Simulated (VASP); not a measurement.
Here is a VASP 6.6.1 calculation.

Contents of INCAR:

```
  ALGO = Normal
  EDIFF = 1E-6
  ENCUT = 400
  GGA = PE
  GGA_COMPAT = False
  ISIF = 2
  ISMEAR = 0
  LASPH = True
  LCHARG = True
  LELF = True
  LREAL = False
  LVHAR = True
  LWAVE = False
  NBANDS = 13
  NELM = 120
  PREC = Accurate
  SIGMA = 0.1
```

The input KPOINTS:

```
k-points
0
Gamma
  8 8 8
```

Contents of POSCAR:

```
Sn
1.0
    0.0000000000      3.4905000000      3.4905000000
    3.4905000000      0.0000000000      3.4905000000
    3.4905000000      3.4905000000      0.0000000000
Sn
1
Direct
    0.2500000000      0.2500000000      0.2500000000
```

Potentials or basis: VASP PAW PBE potentials, release 64 (Sn_d).

Run with:

```sh
$ cat potpaw_PBE.64/Sn_d/POTCAR > POTCAR
$ mpirun -np 1 vasp_std > vasp.out
```

Problem. Predict the band gap on the k mesh.

Solution. Zero (bands 7 and 8 overlap by 1.91 eV).

Problem. Estimate the pressure.

Solution. -4.0 GPa.

Caveat: spin-orbit coupling is left out, which moves the levels of the heavy elements.

The PBE single point behind this took 32 s on one MPI rank of Intel Xeon 8259CL. The host was shared with other jobs, which can slow a run.
